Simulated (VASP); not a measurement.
Write the native input for VASP 6.6.1 that does the following.

```yaml
Task: single point
Functional: r2SCAN
Potentials_or_basis: VASP PAW PBE potentials, release 64 (Cr_pv)
Cutoff: 550 eV
k_mesh: 12 × 12 × 12
Occupations: fermi-dirac, width 0.1 eV
Spin: no spin polarisation
Dipole_correction: no
Further_INCAR_settings: ALGO = Normal; EDIFF = 1e-06; NBANDS = 19
```

Cr:

```
CELL_PARAMETERS angstrom
0.00000 2.61983 2.61983
2.61983 0.00000 2.61983
2.61983 2.61983 0.00000
ATOMIC_POSITIONS crystal
Cr 0.12500 0.12500 0.12500
Cr 0.87500 0.87500 0.87500
```

This isn't the form of Cr at room conditions, which is bcc.

These files were run (other wordings do the same):

POSCAR

```
Cr
1.0
    0.0000000000      2.6198348862      2.6198348862
    2.6198348862      0.0000000000      2.6198348862
    2.6198348862      2.6198348862      0.0000000000
Cr
2
Direct
    0.1250000000      0.1250000000      0.1250000000
    0.8750000000      0.8750000000      0.8750000000
```

INCAR.step1

```
SYSTEM = Cr
PREC = Accurate
ENCUT = 550
ISMEAR = -1
SIGMA = 0.1
LREAL = .FALSE.
LASPH = .TRUE.
NELM = 120
NBANDS = 19
GGA = PE
ALGO = Normal
EDIFF = 1E-5
LWAVE = .TRUE.
LCHARG = .FALSE.
GGA_COMPAT = .FALSE.
```

INCAR.step2

```
SYSTEM = Cr
PREC = Accurate
ENCUT = 550
EDIFF = 1E-6
ISMEAR = -1
SIGMA = 0.1
LREAL = .FALSE.
LASPH = .TRUE.
NELM = 120
ALGO = Normal
ISIF = 2
LWAVE = .FALSE.
LCHARG = .TRUE.
METAGGA = R2SCAN
LMIXTAU = .TRUE.
LELF = .TRUE.
LVHAR = .TRUE.
NBANDS = 19
ISTART = 1
GGA_COMPAT = .FALSE.
```

KPOINTS

```
Automatic mesh
0
G
  12 12 12
  0 0 0
```

Potentials or basis: VASP PAW PBE potentials, release 64 (Cr_pv).

Run with:

```bash
$ cat potpaw_PBE.64/Cr_pv/POTCAR > POTCAR
$ cp INCAR.step1 INCAR
$ mpirun -np 1 vasp_std > vasp.out
$ cp INCAR.step2 INCAR
$ mpirun -np 1 vasp_std > vasp.out
```

It gave:

```
Pressure               : -8.9 GPa
Band gap on the k mesh : zero (bands 12 and 13 overlap by 0.63 eV)
```

Caveat: the cell stands under tension; the PAW data sets were made with another functional, which shifts forces and pressure a little; the run has no spin polarisation.

Run time: 2.8 min on 1 thread of Intel(R) Xeon(R) Platinum 8375C CPU @ 2.90GHz (Ice Lake) (shared host), peak memory 0.19 GiB.
